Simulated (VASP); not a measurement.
# BiIr in VASP: a series of runs

BiIr is run at these levels: PBE; tasks: single point.

Program: VASP 6.6.1. These are calculated values, not measurements. Logs are shortened: lines on timing, memory, paths and dates and some standing lists are left out, and cuts for length are marked.

**1. The cell of the first run**

The structure is orthorhombic, space group Imm2 (No. 44). The conventional cell has a = 4.316 Å, b = 4.360 Å, c = 6.135 Å, α = 90.00°, β = 90.00°, γ = 90.00°. Ir (site symmetry mm2) has 4 Bi at 2.65 to 2.67 Å within 3.5 Å. Within 3.5 Å of Bi (site symmetry mm2) lie 4 Ir at 2.65 to 2.67 Å.

**2. Single point, PBE**

Contents of INCAR:

```
ALGO = Normal ; EDIFF = 1E-6
ENCUT = 500 ; GGA = PE
GGA_COMPAT = False ; ISIF = 2
ISMEAR = 0 ; LASPH = True
LCHARG = False ; LREAL = False
LWAVE = False ; NBANDS = 19
NELM = 120 ; PREC = Accurate
SIGMA = 0.05
```

Contents of KPOINTS:

```
k-points
0
Gamma
  10 10 10
```

Contents of POSCAR:

```
BiIr
1.0
    0.0000000000      3.0521395876      3.0521395876
    3.0674769725     -0.0153373849      3.0674769725
    3.0674769725      3.0674769725     -0.0153373849
Ir Bi
1 1
Direct
    0.0000000000      0.0000000000      0.0000000000
    0.2500000000      0.2500000000      0.2500000000
```

Potentials or basis: VASP PAW PBE potentials, release 64 (Ir, Bi_d).

Started as:

```console
cat potpaw_PBE.64/Ir/POTCAR potpaw_PBE.64/Bi_d/POTCAR > POTCAR
mpirun -np 1 vasp_std > vasp.out
```

OUTCAR:

```text
EDIFF = 1E-6
   ENCUT = 500
   GGA = PE
   ISIF = 2
   ISMEAR = 0
   LASPH = True
   LREAL = False
   NELM = 120
   PREC = Accurate

 ion  position               nearest neighbor table
   1  0.000  0.000  0.000-   2 2.65   2 2.65   2 2.67   2 2.67
   2  0.250  0.250  0.250-   1 2.65   1 2.65   1 2.67   1 2.67

  LATTYP: Found a body centered orthorhombic cell.
 ALAT       =     4.3163771990
 B/A-ratio  =     1.0100502513
 C/A-ratio  =     1.4213201632

  Lattice vectors:

 A1 = (  -3.0674769725,   0.0153373849,  -3.0674769725)
 A2 = (  -3.0674769725,  -0.0153373849,   3.0674769725)
 A3 = (   3.0674769725,   3.0674769725,  -0.0153373849)

Analysis of symmetry for initial positions (statically):
=====================================================================
 Subroutine PRICEL returns:
 Original cell was already a primitive cell.

 Routine SETGRP: Setting up the symmetry group for a
 body centered orthorhombic supercell.

 Subroutine GETGRP returns: Found  4 space group operations
 (whereof  4 operations were pure point group operations)
 out of a pool of  8 trial point group operations.

The static configuration has the point symmetry C_2v.

Analysis of symmetry for dynamics (positions and initial velocities):
=====================================================================
 Subroutine PRICEL returns:
 Original cell was already a primitive cell.

 Routine SETGRP: Setting up the symmetry group for a
 body centered orthorhombic supercell.

 Subroutine GETGRP returns: Found  4 space group operations
 (whereof  4 operations were pure point group operations)
 out of a pool of  8 trial point group operations.

The dynamic configuration has the point symmetry C_2v.

 Subroutine INISYM returns: Found  4 space group operations
 (whereof  4 operations are pure point group operations),
 and found     1 'primitive' translations

----------------------------------------------------------------------------------------

                                     Primitive cell

  volume of cell :      57.7249

  direct lattice vectors                    reciprocal lattice vectors
     0.000000000  3.052139588  3.052139588    -0.163000409  0.163819506  0.163819506
     3.067476973 -0.015337385  3.067476973     0.163000409 -0.162189461  0.162189461
     3.067476973  3.067476973 -0.015337385     0.163000409  0.162189461 -0.162189461

  length of vectors
     4.316377199  4.338094650  4.338094650     0.283271591  0.281389367  0.281389367

  position of ions in fractional coordinates (direct lattice)
     0.000000000  0.000000000  0.000000000
     0.250000000  0.250000000  0.250000000

  ion indices of the primitive-cell ions
   primitive index   ion index
                 1           1
                 2           2

----------------------------------------------------------------------------------------

 KPOINTS: k-points

Automatic generation of k-mesh.
 Grid dimensions read from file:
 generate k-points for:   10   10   10

 Generating k-lattice:

  Cartesian coordinates                     Fractional coordinates (reciprocal lattice)
    -0.016300041  0.016381951  0.016381951     0.100000000  0.000000000  0.000000000
     0.016300041 -0.016218946  0.016218946     0.000000000  0.100000000  0.000000000
     0.016300041  0.016218946 -0.016218946     0.000000000  0.000000000  0.100000000

  Length of vectors
     0.028327159  0.028138937  0.028138937

  Shift w.r.t. Gamma in fractional coordinates (k-lattice)
     0.000000000  0.000000000  0.000000000

 Subroutine IBZKPT returns following result:
 ===========================================

 Found    171 irreducible k-points:

 Following reciprocal coordinates:
            Coordinates               Weight
  0.000000  0.000000  0.000000      1.000000
  0.100000 -0.000000  0.000000      4.000000
  0.200000 -0.000000  0.000000      4.000000
  0.300000  0.000000  0.000000      4.000000
  0.400000 -0.000000  0.000000      4.000000
  0.500000  0.000000 -0.000000      2.000000
[... 16 lines left out ...]
 -0.400000  0.200000 -0.000000      8.000000
 -0.300000  0.200000 -0.000000      8.000000
 [... further k-points ...]
   k-points           NKPTS =    171   k-points in BZ     NKDIM =    171   number of bands    NBANDS=     19
   number of dos      NEDOS =    301   number of ions     NIONS =      2
   total plane-waves  NPLWV =  32768
   dimension x,y,z NGX =    32 NGY =   32 NGZ =   32
   dimension x,y,z NGXF=    64 NGYF=   64 NGZF=   64
   ions per type =               1   1
   NGX,Y,Z   is equivalent  to a cutoff of  12.32, 12.26, 12.26 a.u.
   NGXF,Y,Z  is equivalent  to a cutoff of  24.65, 24.53, 24.53 a.u.
 SYSTEM =  unknown system
   PREC   = accura    normal or accurate (medium, high low for compatibility)
   ISTART =      0    job   : 0-new  1-cont  2-samecut
   ICHARG =      2    charge: 1-file 2-atom 10-const
   ISPIN  =      1    spin polarized calculation?
   LNONCOLLINEAR =      F non collinear calculations
   LSORBIT =      F    spin-orbit coupling
   LASPH  =      T    aspherical Exc in radial PAW
   ENCUT  =  500.0 eV  36.75 Ry    6.06 a.u.   7.87  7.91  7.91*2*pi/ulx,y,z
   NELM   =    120;   NELMIN=  2; NELMDL= -5     # of ELM steps
   EDIFF  = 0.1E-05   stopping-criterion for ELM
   LREAL  =      F    real-space projection
   EDIFFG = 0.1E-04   stopping-criterion for IOM
   NSW    =      0    number of steps for IOM
   IBRION =     -1    ionic relax: 0-MD 1-quasi-New 2-CG
   NFREE  =      0    steps in history (QN), initial steepest desc. (CG)
   ISIF   =      2    stress and relaxation
   ISYM   =      2    0-nonsym 1-usesym 2-fastsym
   POTIM  = 0.5000    time-step for ionic-motion
   TEBEG  =    0.0;   TEEND  =   0.0 temperature during run
   PSTRESS=    0.0 pullay stress
   NELECT =      24.0000    total number of electrons
   NUPDOWN=      -1.0000    fix difference up-down
   EMIN   =  10.00;   EMAX   =-10.00  energy-range for DOS
   EFERMI =   0.00;   METHOD = LEGACY
   ISMEAR =     0;   SIGMA  =   0.05  broadening in eV -4-tet -1-fermi 0-gaus
   EFERMI_NEDOS =   21; number of points for ismear=-14 and -15
   IALGO  =     38    algorithm
   IMIX   =      4    mixing-type and parameters
     AMIX     =   0.40;   BMIX     =  1.00
     AMIX_MAG =   1.60;   BMIX_MAG =  1.00
  volume/ion in A,a.u.               =      28.86       194.77
  Fermi-wavevector in a.u.,A,eV,Ry     =   1.221868  2.308995 20.312967  1.492961
  Thomas-Fermi vector in A             =   2.357035
   LORBIT       =      0    0 simple, 1 ext, 2 COOP (PROOUT), +10 PAW based schemes
   GGA     = PE    functional components
   LHFCALC =     F    Hartree Fock is set to
   AEXX    =    0.0000 exact exchange contribution
   IVDW    =     0    specifies the selected vdW correction
   LEPSILON=     F    determine dielectric tensor
   LRPA    =     F    only Hartree local field effects (RPA)
 non-spin polarized calculation
 Gauss-broadening in eV      SIGMA  =   0.05
  energy-cutoff  :      500.00
  volume of cell :       57.72
 maximum number of plane-waves:      1482
   NGX = 15   NGY = 15   NGZ = 15

 number of electron      23.9999995 magnetization

 Free energy of the ion-electron system (eV)
  ---------------------------------------------------
  ext. energy  EPLUGINS =         0.00000000
  ---------------------------------------------------
  free energy    TOTEN  =       -11.43904953 eV

  energy without entropy =      -11.43758327  energy(sigma->0) =      -11.43831640

 E-fermi :   5.2208     XC(G=0):  -9.9152

 val. band max:        5.2177508905   @ k =   0.4000   0.3000   0.1000
 cond. band min:       5.2249954897   @ k =   0.3000   0.0000   0.0000
 fundamental gap:      0.0072445992
 Fermi energy:         5.2208399273

 k-point     1 :       0.0000    0.0000    0.0000
  band No.  band energies     occupation
      1     -17.3672      2.00000
      2     -17.3656      2.00000
      3     -17.3641      2.00000
      4     -17.3222      2.00000
      5     -17.3221      2.00000
      6      -6.7240      2.00000
[... 11 lines left out ...]
     18      12.0156      0.00000
     19      13.3721      0.00000

 k-point     2 :       0.1000   -0.0000    0.0000
  band No.  band energies     occupation
      1     -17.3682      2.00000
      2     -17.3657      2.00000
      3     -17.3640      2.00000
      4     -17.3216      2.00000
      5     -17.3216      2.00000
      6      -6.6466      2.00000
[... 11 lines left out ...]
     18      12.2796      0.00000
     19      14.2930      0.00000

 k-point     3 :       0.2000   -0.0000    0.0000
  band No.  band energies     occupation
      1     -17.3712      2.00000
      2     -17.3653      2.00000
      3     -17.3635      2.00000
      4     -17.3202      2.00000
      5     -17.3201      2.00000
      6      -6.4330      2.00000
[... 11 lines left out ...]
     18      12.8211      0.00000
     19      14.3435      0.00000

 k-point     4 :       0.3000    0.0000    0.0000
  band No.  band energies     occupation
      1     -17.3752      2.00000
      2     -17.3644      2.00000
      3     -17.3627      2.00000
      4     -17.3188      2.00000
      5     -17.3185      2.00000
      6      -6.1432      2.00000
[... 11 lines left out ...]
     18      13.2217      0.00000
     19      14.3657      0.00000

 k-point     5 :       0.4000   -0.0000    0.0000
  band No.  band energies     occupation
      1     -17.3786      2.00000
      2     -17.3636      2.00000
      3     -17.3619      2.00000
      4     -17.3178      2.00000
      5     -17.3173      2.00000
      6      -5.8826      2.00000
[... 11 lines left out ...]
     18      13.3092      0.00000
     19      15.6291      0.00000
[... 334 lines left out ...]
      2     -17.3636      2.00000
      3     -17.3611      2.00000
      4     -17.3210      2.00000
      5     -17.3137      2.00000
      6      -5.8575      2.00000
[... 11 lines left out ...]
     18      14.6784      0.00000
     19      16.3743      0.00000

 k-point    22 :       0.5000    0.2000    0.0000
  band No.  band energies     occupation
      1     -17.3792      2.00000
      2     -17.3653      2.00000
      3     -17.3612      2.00000
      4     -17.3195      2.00000
      5     -17.3137      2.00000
      6      -5.6722      2.00000
[... 11 lines left out ...]
     18      14.4876      0.00000
     19      16.3753      0.00000

 k-point    23 :      -0.4000    0.2000   -0.0000
  band No.  band energies     occupation
      1     -17.3774      2.00000
      2     -17.3666      2.00000
      3     -17.3620      2.00000
      4     -17.3181      2.00000
      5     -17.3148      2.00000
      6      -5.6498      2.00000
[... 11 lines left out ...]
     18      15.1332      0.00000
     19      16.1155      0.00000

 k-point    24 :      -0.3000    0.2000   -0.0000
  band No.  band energies     occupation
      1     -17.3752      2.00000
      2     -17.3667      2.00000
      3     -17.3632      2.00000
      4     -17.3174      2.00000
      5     -17.3166      2.00000
      6      -5.8019      2.00000
[... 11 lines left out ...]
     18      14.1819      0.00000
     19      16.1384      0.00000

 [... further k-points ...]

------------------------ aborting loop because EDIFF is reached ----------------------------------------

  FORCE on cell =-STRESS in cart. coord.  units (eV):
  Direction    XX          YY          ZZ          XY          YZ          ZX
  --------------------------------------------------------------------------------------
  -------------------------------------------------------------------------------------
  Total        0.0343972      0.0360674      0.0360674      0.0000000      0.1826784      0.0000000
  in kB        0.9547091      1.0010645      1.0010645      0.0000000      5.0703117      0.0000000
  external PRESSURE =       0.9856127 kB  Pullay stress =       0.0000000 kB

 VOLUME and BASIS-vectors are now :
 -----------------------------------------------------------------------------
  energy-cutoff  :      500.00
  volume of cell :       57.72
      direct lattice vectors                 reciprocal lattice vectors
     0.000000000  3.052139588  3.052139588    -0.163000409  0.163819506  0.163819506
     3.067476973 -0.015337385  3.067476973     0.163000409 -0.162189461  0.162189461
     3.067476973  3.067476973 -0.015337385     0.163000409  0.162189461 -0.162189461

 POSITION                                       TOTAL-FORCE (eV/Angst)
 -----------------------------------------------------------------------------------
      0.00000      0.00000      0.00000        -0.139265      0.000000     -0.000000
      1.53374      1.52607      1.52607         0.139265      0.000000      0.000000
 -----------------------------------------------------------------------------------
    total drift:                               -0.000117      0.000000      0.000000

  FREE ENERGIE OF THE ION-ELECTRON SYSTEM (eV)
  ---------------------------------------------------
  free  energy   TOTEN  =       -11.4390495263 eV

  energy  without entropy=      -11.4375832711  energy(sigma->0) =      -11.43831640
```

Run time: 42 s. Hardware: 1 thread of Intel Xeon 6975P-C (Granite Rapids), shared host; peak memory 0.31 GiB.

Results:

* Free energy: -11.4390 eV
* Pressure: 0.1 GPa
* Largest force: 0.139 eV/Å
* Band gap on the k mesh: zero (bands 12 and 13 overlap by 2.80 eV)

Forces on the atoms (eV/Å):
```
Ir  -0.139  0.000  0.000
Bi   0.139  0.000  0.000
```

Stress tensor (GPa, compression positive):
```
0.10 0.00 0.00
0.00 0.10 0.51
0.00 0.51 0.10
```

Levels at points of the mesh, in eV from the Fermi level:
```tsv
k point	band 9	band 10	band 11	band 12	band 13	band 14	band 15	band 16
(0.00, 0.00, 0.00)	-3.35	-1.51	-1.51	2.26	4.81	4.83	4.85	6.64
(0.50, 0.00, 0.00)	-3.06	-1.44	-1.44	-1.29	2.48	2.51	3.67	8.01
(0.00, 0.50, 0.00)	-3.06	-1.44	-1.44	-1.30	2.53	2.56	3.73	8.04
(0.50, 0.50, 0.00)	-2.27	-1.62	-1.41	-1.27	0.06	0.06	4.88	5.29
(0.00, 0.50, 0.50)	-2.26	-1.62	-1.41	-1.27	-0.01	0.12	4.86	5.31
```

Caveat: spin-orbit coupling is left out, which moves the levels of the heavy elements.

**3. Single point, PBE**

Contents of INCAR:

```
PREC = Accurate
ENCUT = 500
EDIFF = 1E-6
ISMEAR = 0
SIGMA = 0.05
LREAL = F
LASPH = T
NELM = 120
ALGO = Normal
ISIF = 2
LWAVE = F
LCHARG = F
GGA = PE
NBANDS = 19
GGA_COMPAT = F
```

Contents of KPOINTS:

```
regular mesh
0
Gamma
  10 10 10
```

Contents of POSCAR:

```
BiIr
1.0
    0.0306747697      3.0674769725      3.0674769725
    3.0674769725      0.0306747697      3.0674769725
    3.0981517422      3.0981517422      0.0000000000
Ir Bi
1 1
Direct
    0.0000000000      0.0000000000      0.0000000000
    0.2500000000      0.2500000000      0.2500000000
```

Potentials or basis: VASP PAW PBE potentials, release 64 (Ir, Bi_d).

Started as:

```console
cat potpaw_PBE.64/Ir/POTCAR potpaw_PBE.64/Bi_d/POTCAR > POTCAR
mpirun -np 1 vasp_std > vasp.out
```

Run time: 41 s. Hardware: 1 thread of Intel Xeon 6975P-C (Granite Rapids), shared host; peak memory 0.31 GiB.

Results (log left out):

* Free energy: -11.4363 eV
* Pressure: 0.1 GPa
* Largest force: 0.279 eV/Å
* Band gap on the k mesh: zero (bands 12 and 13 overlap by 2.80 eV)

Forces on the atoms (eV/Å):
```
Ir   0.000  0.000  0.279
Bi   0.000  0.000 -0.279
```

Stress tensor (GPa, compression positive):
```
 0.13 -1.00  0.00
-1.00  0.13  0.00
 0.00  0.00  0.12
```

Levels at points of the mesh, in eV from the Fermi level:
```
           k point  band 8  band 9  band 10  band 11  band 12  band 13  band 14  band 15  band 16  band 17
(0.00, 0.00, 0.00)   -3.36   -3.34    -1.51    -1.51     2.25     4.78     4.82     4.88     6.56     6.72
(0.50, 0.00, 0.00)   -3.07   -3.05    -1.45    -1.45    -1.29     2.44     2.49     3.64     7.98     8.02
(0.50, 0.50, 0.00)   -2.30   -2.25    -1.62    -1.41    -1.27    -0.07     0.19     4.83     5.34    12.27
(0.00, 0.00, 0.50)   -3.08   -3.06    -1.44    -1.44    -1.30     2.55     2.61     3.76     8.05     8.14
(0.50, 0.00, 0.50)   -2.27   -2.27    -1.62    -1.41    -1.27     0.06     0.06     4.88     5.29    12.18
```

Caveat: spin-orbit coupling is left out, which moves the levels of the heavy elements.

**4. Single point, PBE**

Contents of INCAR:

```
ALGO = Normal
EDIFF = 1E-6
ENCUT = 500
GGA = PE
GGA_COMPAT = F
ISIF = 2
ISMEAR = 0
LASPH = T
LCHARG = F
LREAL = F
LWAVE = F
NBANDS = 19
NELM = 120
PREC = Accurate
SIGMA = 0.05
```

Contents of KPOINTS:

```
k-points
0
Gamma
  15 15 15
```

Contents of POSCAR:

```
BiIr
1.0
    0.0000000000      3.0674769725      3.0674769725
    3.0674769725      0.0000000000      3.0674769725
    3.0674769725      3.0674769725      0.0000000000
Ir Bi
1 1
Direct
    0.0000000000      0.0000000000      0.0000000000
    0.2500000000      0.2500000000      0.2500000000
```

Potentials or basis: VASP PAW PBE potentials, release 64 (Ir, Bi_d).

Started as:

```console
cat potpaw_PBE.64/Ir/POTCAR potpaw_PBE.64/Bi_d/POTCAR > POTCAR
mpirun -np 1 vasp_std > vasp.out
```

OUTCAR:

```text
EDIFF = 1E-6
   ENCUT = 500
   GGA = PE
   ISIF = 2
   ISMEAR = 0
   LASPH = T
   LREAL = F
   NELM = 120
   PREC = Accurate

 ion  position               nearest neighbor table
   1  0.000  0.000  0.000-   2 2.66   2 2.66   2 2.66   2 2.66
   2  0.250  0.250  0.250-   1 2.66   1 2.66   1 2.66   1 2.66

  LATTYP: Found a face centered cubic cell.
 ALAT       =     6.1349539450

  Lattice vectors:

 A1 = (   0.0000000000,   3.0674769725,   3.0674769725)
[... 714 lines left out ...]
------------------------ aborting loop because EDIFF is reached ----------------------------------------

  FORCE on cell =-STRESS in cart. coord.  units (eV):
  Direction    XX          YY          ZZ          XY          YZ          ZX
  --------------------------------------------------------------------------------------
  -------------------------------------------------------------------------------------
  Total       -0.0001334     -0.0001334     -0.0001334      0.0000000      0.0000000     -0.0000000
  in kB       -0.0037031     -0.0037031     -0.0037031      0.0000000      0.0000000     -0.0000000
  external PRESSURE =      -0.0037031 kB  Pullay stress =       0.0000000 kB

 VOLUME and BASIS-vectors are now :
 -----------------------------------------------------------------------------
  energy-cutoff  :      500.00
  volume of cell :       57.73
      direct lattice vectors                 reciprocal lattice vectors
     0.000000000  3.067476973  3.067476973    -0.163000409  0.163000409  0.163000409
     3.067476973  0.000000000  3.067476973     0.163000409 -0.163000409  0.163000409
     3.067476973  3.067476973  0.000000000     0.163000409  0.163000409 -0.163000409

 POSITION                                       TOTAL-FORCE (eV/Angst)
 -----------------------------------------------------------------------------------
      0.00000      0.00000      0.00000        -0.000000      0.000000      0.000000
      1.53374      1.53374      1.53374         0.000000     -0.000000     -0.000000
 -----------------------------------------------------------------------------------
    total drift:                                0.000000      0.000000      0.000000

  FREE ENERGIE OF THE ION-ELECTRON SYSTEM (eV)
  ---------------------------------------------------
  free  energy   TOTEN  =       -11.4398581048 eV

  energy  without entropy=      -11.4376016986  energy(sigma->0) =      -11.43872990
```

Wall time 30 s (1 thread of Intel Xeon 6975P-C (Granite Rapids), shared host); peak memory 0.26 GiB.

What came out:

| Quantity | Value |
| --- | --- |
| Free energy | -11.4399 eV |
| Pressure | 0.0 GPa |
| Band gap on the k mesh | zero (bands 12 and 13 overlap by 2.88 eV) |

Caveat: spin-orbit coupling is left out, which moves the levels of the heavy elements.

(Continued in part 2 of 2.)

The gap in the log of VASP goes by the Fermi energy; the results here count the filled bands.